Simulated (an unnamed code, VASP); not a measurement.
## TaC in VASP and in the unnamed code

```
CELL_PARAMETERS angstrom
0.02227 2.23814 2.23814
2.23814 0.02227 2.23814
2.23814 2.23814 0.02227
ATOMIC_POSITIONS crystal
Ta 0.00000 0.00000 0.00000
C 0.50000 0.50000 0.50000
```

Change from the starting cell: equal xy, yz and zx shear strains of +1 %, PAW files.

Alike in both runs: task electric field gradients; functional PBE; k mesh 13 × 13 × 13; occupations fermi-dirac, width 0.08 eV; no spin polarisation.

```csv
,VASP,unnamed code
version,VASP 6.6.1,unnamed code
potentials or method,"VASP PAW PBE potentials, release 64 (Ta_pv, C)","PAW with the unnamed code's default frozen-core files, scalar-relativistic"
plane-wave cutoff (eV),520,420
valence electrons in the cell,15,17
```

```tsv
	VASP	unnamed code	unnamed code less VASP
pressure (GPa)	5.6	4.9	-0.71
traceless stress, the component that is largest in VASP (GPa)	-1.89	-1.90	-0.007
size of Vzz on the site where it differs most (V/Å²)	4.1	4.6	+0.56
```

VASP's potentials hold 15 valence electrons a cell and the unnamed code's 17, so a difference there can come from the potentials and not from the codes.

Spin-orbit coupling is off throughout.

Run times:

- unnamed code: 4.4 s of wall time on 1 thread of an Arm Neoverse V2, started by `dft run input.yaml --threads 1 --pin off --max-ram 3072MiB --backend cpu --events-out ev --progress --plain --runs-dir out`.

Each run was timed once on a host shared with other jobs, which can slow it. A time includes anything else that the run computed. The unnamed code was a development build.
